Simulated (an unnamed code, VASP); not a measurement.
Two plane-wave programs on TlAgS2

INCAR

```
PREC = Accurate
ENCUT = 520
EDIFF = 1E-6
ISMEAR = -1
SIGMA = 0.02
LREAL = F
LASPH = T
NELM = 100
ALGO = Normal
ISIF = 2
LWAVE = F
LCHARG = F
GGA = PE
NBANDS = 26
```

Contents of KPOINTS:

```
regular mesh
0
Gamma
  6 6 4
```

Contents of POSCAR:

```
TlAgS2
1.0
    4.2854620152      0.0000000000      0.0000000000
    0.0000000000      4.2854620152      0.0000000000
    0.0000000000      0.0000000000      6.1102248034
Ag S Tl
1 2 1
Direct
    0.0000000000      0.0000000000      0.0000000000
    0.0000000000      0.5000000000      0.2408631356
    0.5000000000      0.0000000000      0.7591368644
    0.5000000000      0.5000000000      0.5000000000
```

Input for the unnamed code:

```yaml
crystal:
  lattice:
    - [4.2854620152, 0.0, 0.0]
    - [0.0, 4.2854620152, 0.0]
    - [0.0, 0.0, 6.1102248034]
  atoms:
    - { symbol: Ag, position: [0.0, 0.0, 0.0] }
    - { symbol: S, position: [0.0, 0.5, 0.2408631356] }
    - { symbol: Tl, position: [0.5, 0.5, 0.5] }
    - { symbol: S, position: [0.5, 0.0, 0.7591368644] }
kpoints:
  mp_grid: { grid: [6, 6, 4] }
hamiltonian:
  xc: pbe
scf:
  occupations: { method: fermi_dirac, width: 0.02 }
  n_extra_bands: 5
output:
  forces: true
  stress: true
  eigenvalues: true
```

Alike in both runs: task single point; functional PBE; k mesh 6 × 6 × 4; occupations fermi-dirac, width 0.02 eV; no spin polarisation.

```csv
,VASP,unnamed code
version,VASP 6.6.1,unnamed code
potentials or method,"VASP PAW PBE potentials, release 64 (Ag, S, Tl_d)","plane waves, PAW"
plane-wave cutoff (eV),520,420
valence electrons in the cell,36,44
```

```tsv
	VASP	unnamed code	unnamed code less VASP
pressure (GPa)	-2.5	-2.4	+0.07
rms of the force components (eV/Å)	0.027	0.025	-0.0016
```

VASP's potentials hold 36 valence electrons a cell and the unnamed code's 44, so a difference there can come from the potentials and not from the codes.

Neither program's run includes spin-orbit coupling.

Cost of the runs:

|  | unnamed code | VASP |
| --- | --- | --- |
| wall time | 5.4 s | not given |
| run on | 2 threads | 1 core |
| processor | Arm Neoverse V1 | Intel Xeon 8259CL |
| launch command | `dft run input.yaml --threads 2 --pin off --max-ram 2764MiB --backend cpu --events-out ev --progress --plain --runs-dir out` | `mpirun -np 1 vasp_std > vasp.out` |

Each time is that of a single run on a host shared with other jobs, which can slow it. A time includes anything else that the run computed. The unnamed code was a development build.
